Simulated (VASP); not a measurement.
# In4PtSe (P-6m2) in VASP: a series of runs

Runs on In4PtSe. Level: PBE. Tasks: single point.

Program: VASP 6.6.1. These are calculated values, not measurements. Logs are shortened: lines on timing, memory, paths and dates and some standing lists are left out, and cuts for length are marked.

### 1 The cell of the first run

It takes space group P-6m2 (No. 187, hexagonal). The conventional cell has a = 3.861 Å, b = 3.861 Å, c = 11.987 Å, α = 90.00°, β = 90.00°, γ = 120.00°. In (site symmetry 3m) has 3 Pt at 2.77 Å and 4 In at 3.28 to 3.32 Å within 3.6 Å. In (site symmetry 3m) has 3 Se at 2.93 Å and 10 In at 3.32 to 3.86 Å within 3.9 Å. Pt (site symmetry -6m2) has 6 In at 2.77 Å within 3.6 Å. Within 3.9 Å of Se (site symmetry -6m2) lie 6 In at 2.93 Å and 6 Se at 3.86 Å.

The cell was generated, and may not be a known phase.

### 2 Single point, PBE, collinear spin

The input, INCAR:

```
SYSTEM = In4PtSe
ALGO = Normal
EDIFF = 1E-6
ENCUT = 500
GGA = PE
GGA_COMPAT = .FALSE.
ISIF = 2
ISMEAR = 0
ISPIN = 2
LASPH = .TRUE.
LCHARG = .FALSE.
LMAXMIX = 4
LORBIT = 11
LREAL = .FALSE.
LWAVE = .FALSE.
MAGMOM = 0 0 0 0 1 0
NBANDS = 47
NELM = 200
PREC = Accurate
SIGMA = 0.1
```

The input, KPOINTS:

```
k-points
0
G
  6 6 2
  0 0 0
```

The input, POSCAR:

```
In4PtSe
1.0
    3.8605935140      0.0000000000      0.0000000000
   -1.9302967570      3.3433720568      0.0000000000
    0.0000000000      0.0000000000     11.9868710260
In Pt Se
4 1 1
Direct
    0.0000000000      0.0000000000      0.1369800508
    0.6666666667      0.3333333333      0.3417257910
    0.6666666667      0.3333333333      0.6582742090
    0.0000000000      0.0000000000      0.8630199492
    0.3333333333      0.6666666667      0.0000000000
    0.3333333333      0.6666666667      0.5000000000
```

Potentials or basis: VASP PAW PBE potentials, release 64 (In_d, Pt, Se).

Started as:

```console
cat potpaw_PBE.64/In_d/POTCAR potpaw_PBE.64/Pt/POTCAR potpaw_PBE.64/Se/POTCAR > POTCAR
mpirun -np 1 vasp_std > vasp.out
```

OUTCAR:

```text
SYSTEM = In4PtSe
   EDIFF = 1E-6
   ENCUT = 500
   GGA = PE
   ISIF = 2
   ISMEAR = 0
   ISPIN = 2
   LASPH = .TRUE.
   LORBIT = 11
   LREAL = .FALSE.
   NELM = 200
   PREC = Accurate

 ion  position               nearest neighbor table
   1  0.000  0.000  0.137-   5 2.77   5 2.77   5 2.77   4 3.28   2 3.32   2 3.32   2 3.32
   2  0.667  0.333  0.342-   6 2.93   6 2.93   6 2.93   1 3.32   1 3.32   1 3.32   3 3.79
   3  0.667  0.333  0.658-   6 2.93   6 2.93   6 2.93   4 3.32   4 3.32   4 3.32   2 3.79
   4  0.000  0.000  0.863-   5 2.77   5 2.77   5 2.77   1 3.28   3 3.32   3 3.32   3 3.32
   5  0.333  0.667  0.000-   1 2.77   4 2.77   1 2.77   4 2.77   1 2.77   4 2.77
   6  0.333  0.667  0.500-   2 2.93   3 2.93   2 2.93   3 2.93   2 2.93   3 2.93

  LATTYP: Found a hexagonal cell.
 ALAT       =     3.8605935140
 C/A-ratio  =     3.1049295873

  Lattice vectors:

 A1 = (   3.8605935140,   0.0000000000,   0.0000000000)
 A2 = (  -1.9302967570,   3.3433720568,   0.0000000000)
 A3 = (   0.0000000000,   0.0000000000,  11.9868710260)

Analysis of symmetry for initial positions (statically):
=====================================================================
 Subroutine PRICEL returns:
 Original cell was already a primitive cell.

 Routine SETGRP: Setting up the symmetry group for a
 hexagonal supercell.

 Subroutine GETGRP returns: Found 12 space group operations
 (whereof 12 operations were pure point group operations)
 out of a pool of 24 trial point group operations.

The static configuration has the point symmetry D_3h.

Analysis of symmetry for dynamics (positions and initial velocities):
=====================================================================
 Subroutine PRICEL returns:
 Original cell was already a primitive cell.

 Routine SETGRP: Setting up the symmetry group for a
 hexagonal supercell.

 Subroutine GETGRP returns: Found 12 space group operations
 (whereof 12 operations were pure point group operations)
 out of a pool of 24 trial point group operations.

The dynamic configuration has the point symmetry D_3h.

Analysis of structural, dynamic, and magnetic symmetry:
=====================================================================
 Subroutine PRICEL returns:
 Original cell was already a primitive cell.

 Routine SETGRP: Setting up the symmetry group for a
 hexagonal supercell.

 Subroutine GETGRP returns: Found 12 space group operations
 (whereof 12 operations were pure point group operations)
 out of a pool of 24 trial point group operations.

The overall configuration has the point symmetry D_3h.

 Subroutine INISYM returns: Found 12 space group operations
[... 130 lines left out ...]
   NGX = 15   NGY = 15   NGZ = 43

 number of electron      67.9999989 magnetization       0.0010999

 Free energy of the ion-electron system (eV)
  ---------------------------------------------------
  ext. energy  EPLUGINS =         0.00000000
  ---------------------------------------------------
  free energy    TOTEN  =       -21.30899929 eV

  energy without entropy =      -21.29800155  energy(sigma->0) =      -21.30350042

 E-fermi :   6.4362     XC(G=0): -10.0504

 val. band max:        6.3637764605   @ k =   0.3333   0.3333   0.5000
 cond. band min:       6.4668706278   @ k =   0.0000   0.0000   0.0000
 fundamental gap:      0.1030941673
 Fermi energy:         6.4361724612

 spin component 1

 k-point     1 :       0.0000    0.0000    0.0000
  band No.  band energies     occupation
      1      -8.2314      1.00000
      2      -8.2310      1.00000
      3      -8.2310      1.00000
      4      -8.2127      1.00000
      5      -8.2127      1.00000
      6      -8.1653      1.00000
[... 675 lines left out ...]
     45      14.0429      0.00000
     46      14.5023      0.00000
 Fermi energy:         6.4361724612

 spin component 2

 k-point     1 :       0.0000    0.0000    0.0000
  band No.  band energies     occupation
      1      -8.2314      1.00000
      2      -8.2310      1.00000
      3      -8.2310      1.00000
      4      -8.2126      1.00000
      5      -8.2126      1.00000
      6      -8.1653      1.00000
[... 675 lines left out ...]
     45      14.0430      0.00000
     46      14.5025      0.00000
 [bands above 46 left out]

------------------------ aborting loop because EDIFF is reached ----------------------------------------

  FORCE on cell =-STRESS in cart. coord.  units (eV):
  Direction    XX          YY          ZZ          XY          YZ          ZX
  --------------------------------------------------------------------------------------
  -------------------------------------------------------------------------------------
  Total        0.0001357      0.0001357     -0.3617902      0.0000000      0.0000000      0.0000000
  in kB        0.0014054      0.0014054     -3.7464743      0.0000000      0.0000000      0.0000000
  external PRESSURE =      -1.2478878 kB  Pullay stress =       0.0000000 kB

 VOLUME and BASIS-vectors are now :
 -----------------------------------------------------------------------------
  energy-cutoff  :      500.00
  volume of cell :      154.72
      direct lattice vectors                 reciprocal lattice vectors
     3.860593514  0.000000000  0.000000000     0.259027529  0.149549614  0.000000000
    -1.930296757  3.343372057  0.000000000     0.000000000  0.299099228  0.000000000
     0.000000000  0.000000000 11.986871026     0.000000000  0.000000000  0.083424607

 POSITION                                       TOTAL-FORCE (eV/Angst)
 -----------------------------------------------------------------------------------
      0.00000      0.00000      1.64196        -0.000000      0.000000     -0.065496
      1.93030      1.11446      4.09622        -0.000000     -0.000000     -0.052268
      1.93030      1.11446      7.89065        -0.000000     -0.000000      0.052268
      0.00000      0.00000     10.34491        -0.000000     -0.000000      0.065496
     -0.00000      2.22891      0.00000         0.000000     -0.000000      0.000000
     -0.00000      2.22891      5.99344        -0.000000     -0.000000      0.000000
 -----------------------------------------------------------------------------------
    total drift:                                0.000000     -0.000000      0.000000

  FREE ENERGIE OF THE ION-ELECTRON SYSTEM (eV)
  ---------------------------------------------------
  free  energy   TOTEN  =       -21.3089992895 eV

  energy  without entropy=      -21.2980015493  energy(sigma->0) =      -21.30350042

 total charge

# of ion       s       p       d       tot
------------------------------------------
    1        0.930   0.549   9.874  11.353
    2        1.014   0.408   9.862  11.284
    3        1.014   0.408   9.862  11.284
    4        0.930   0.549   9.874  11.353
    5        0.700   0.327   8.222   9.249
    6        1.474   2.321   0.026   3.821
--------------------------------------------------
tot          6.062   4.562  47.721  58.344

 magnetization (x)

# of ion       s       p       d       tot
------------------------------------------
    1       -0.000   0.000  -0.000   0.000
    2        0.000   0.000  -0.000   0.000
    3        0.000   0.000  -0.000   0.000
    4       -0.000   0.000  -0.000   0.000
    5       -0.000   0.000  -0.000  -0.000
    6       -0.000  -0.000  -0.000  -0.000
--------------------------------------------------
tot         -0.000   0.000  -0.000   0.000
```

OSZICAR:

```text
N       E                     dE             d eps       ncg     rms          rms(c)
DAV:   1     0.714109083437E+03    0.71411E+03   -0.30027E+04  2653   0.178E+03
DAV:   2     0.788467693324E+02   -0.63526E+03   -0.60787E+03  2640   0.485E+02
DAV:   3    -0.161549571385E+02   -0.95002E+02   -0.90941E+02  2951   0.188E+02
DAV:   4    -0.215566535589E+02   -0.54017E+01   -0.53516E+01  3210   0.462E+01
DAV:   5    -0.217555839263E+02   -0.19893E+00   -0.19886E+00  3692   0.840E+00    0.818E+00
DAV:   6    -0.212868547617E+02    0.46873E+00   -0.87462E-01  3699   0.108E+01    0.405E+00
DAV:   7    -0.212954250269E+02   -0.85703E-02   -0.59544E-01  3638   0.551E+00    0.150E+00
DAV:   8    -0.213016016553E+02   -0.61766E-02   -0.55434E-02  3551   0.205E+00    0.935E-01
DAV:   9    -0.213054038117E+02   -0.38022E-02   -0.97179E-03  3778   0.732E-01    0.504E-01
DAV:  10    -0.213080257260E+02   -0.26219E-02   -0.29992E-03  3264   0.341E-01    0.182E-01
DAV:  11    -0.213087242876E+02   -0.69856E-03   -0.48549E-04  3452   0.981E-02    0.934E-02
DAV:  12    -0.213088656137E+02   -0.14133E-03   -0.97084E-05  3276   0.449E-02    0.489E-02
DAV:  13    -0.213089847551E+02   -0.11914E-03   -0.82137E-05  3030   0.489E-02    0.213E-02
DAV:  14    -0.213089955768E+02   -0.10822E-04   -0.12551E-05  3117   0.164E-02    0.133E-02
DAV:  15    -0.213089984195E+02   -0.28427E-05   -0.25858E-06  2541   0.851E-03    0.580E-03
DAV:  16    -0.213089992895E+02   -0.87000E-06   -0.11940E-06  2340   0.509E-03
   1 F= -.21308999E+02 E0= -.21303500E+02  d E =-.109977E-01  mag=     0.0005
```

Run time: 2.8 min. Hardware: 1 thread of Oxide Virtual Turin-like, shared host; peak memory 0.36 GiB.

Results:

```yaml
Free_energy: -21.3090 eV
Pressure: -0.1 GPa
Largest_force: 0.065 eV/Å
Band_gap_on_the_k_mesh: zero (filled and empty bands overlap)
Net_moment: 0.00 μB per cell
Valence_electrons_inside_the_program's_atomic_spheres: In 11.35, 11.28 (each value once); Pt 9.25; Se 3.82
```

Forces in eV/Å, atoms in the order of the input:
```
In   0.000  0.000 -0.065
In   0.000  0.000 -0.052
In   0.000  0.000  0.052
In   0.000  0.000  0.065
Pt   0.000  0.000  0.000
Se   0.000  0.000  0.000
```

Levels at points of the mesh, in eV from the Fermi level:
Spin up:
| k point | band 32 | band 33 | band 34 | band 35 | band 36 | band 37 |
| --- | --- | --- | --- | --- | --- | --- |
| (0.00, 0.00, 0.00) | -1.24 | -0.70 | 0.03 | 3.89 | 4.51 | 4.87 |
| (0.50, 0.00, 0.00) | -1.94 | -1.76 | -1.21 | -0.85 | 0.38 | 2.28 |
| (0.00, 0.00, 0.50) | -1.24 | -1.24 | 1.51 | 2.81 | 4.87 | 4.87 |
| (0.50, 0.00, 0.50) | -1.95 | -1.90 | -1.50 | 0.30 | 0.42 | 1.86 |
Spin down:
```tsv
k point	band 31	band 32	band 33	band 34	band 35	band 36	band 37	band 38
(0.00, 0.00, 0.00)	-1.24	-1.24	-0.70	0.03	3.89	4.51	4.87	4.87
(0.50, 0.00, 0.00)	-1.95	-1.94	-1.76	-1.21	-0.85	0.38	2.28	2.32
(0.00, 0.00, 0.50)	-1.90	-1.24	-1.24	1.51	2.81	4.87	4.87	5.27
(0.50, 0.00, 0.50)	-2.24	-1.95	-1.90	-1.50	0.30	0.42	1.87	2.00
```

Caveat: spin-orbit coupling is left out, which moves the levels of the heavy elements.

### 3 Single point, PBE, collinear spin

The input, INCAR:

```
PREC = Accurate
ENCUT = 500
EDIFF = 1E-6
ISMEAR = 0
SIGMA = 0.1
LREAL = F
LASPH = T
NELM = 200
ALGO = Normal
ISIF = 2
LWAVE = F
LCHARG = F
ISPIN = 2
MAGMOM = 0 0 0 0 1 0
LORBIT = 11
LMAXMIX = 4
GGA = PE
NBANDS = 47
GGA_COMPAT = F
```

The input, KPOINTS:

```
Automatic mesh
0
Gamma
  6 6 2
```

POSCAR is that of step 2.

Potentials or basis: VASP PAW PBE potentials, release 64 (In_d, Pt, Se).

Started as:

```console
cat potpaw_PBE.64/In_d/POTCAR potpaw_PBE.64/Pt/POTCAR potpaw_PBE.64/Se/POTCAR > POTCAR
mpirun -np 1 vasp_std > vasp.out
```

Wall time 2.2 min (1 thread of Oxide Virtual Turin-like, shared host); peak memory 0.36 GiB.

Results (log left out):

| Quantity | Value |
| --- | --- |
| Free energy | -21.3090 eV |
| Pressure | -0.1 GPa |
| Largest force | 0.065 eV/Å |
| Band gap on the k mesh | zero (filled and empty bands overlap) |
| Net moment | 0.00 μB per cell |
| Valence electrons inside the program's atomic spheres | In 11.35, 11.28 (each value once); Pt 9.25; Se 3.82 |

Forces in eV/Å, atoms in the order of the input:
```
In   0.000  0.000 -0.065
In   0.000  0.000 -0.052
In   0.000  0.000  0.052
In   0.000  0.000  0.065
Pt   0.000  0.000  0.000
Se   0.000  0.000  0.000
```

Stress tensor (GPa, compression positive):
```
 0.00  0.00  0.00
 0.00  0.00  0.00
 0.00  0.00 -0.37
```

Levels at points of the mesh, in eV from the Fermi level:
Spin up:
```csv
k point,band 32,band 33,band 34,band 35,band 36,band 37
"(0.00, 0.00, 0.00)",-1.24,-0.70,0.03,3.89,4.51,4.87
"(0.50, 0.00, 0.00)",-1.94,-1.76,-1.21,-0.85,0.38,2.28
"(0.00, 0.00, 0.50)",-1.24,-1.24,1.51,2.81,4.87,4.87
"(0.50, 0.00, 0.50)",-1.95,-1.90,-1.50,0.30,0.42,1.86
```
Spin down:
| k point | band 31 | band 32 | band 33 | band 34 | band 35 | band 36 | band 37 | band 38 |
| --- | --- | --- | --- | --- | --- | --- | --- | --- |
| (0.00, 0.00, 0.00) | -1.24 | -1.24 | -0.70 | 0.03 | 3.89 | 4.51 | 4.87 | 4.87 |
| (0.50, 0.00, 0.00) | -1.95 | -1.94 | -1.76 | -1.21 | -0.85 | 0.38 | 2.28 | 2.32 |
| (0.00, 0.00, 0.50) | -1.90 | -1.24 | -1.24 | 1.51 | 2.81 | 4.87 | 4.87 | 5.27 |
| (0.50, 0.00, 0.50) | -2.24 | -1.95 | -1.90 | -1.50 | 0.30 | 0.42 | 1.87 | 2.00 |

Caveat: spin-orbit coupling is left out, which moves the levels of the heavy elements.

The gap in the log of VASP goes by the Fermi energy; the results here count the filled bands.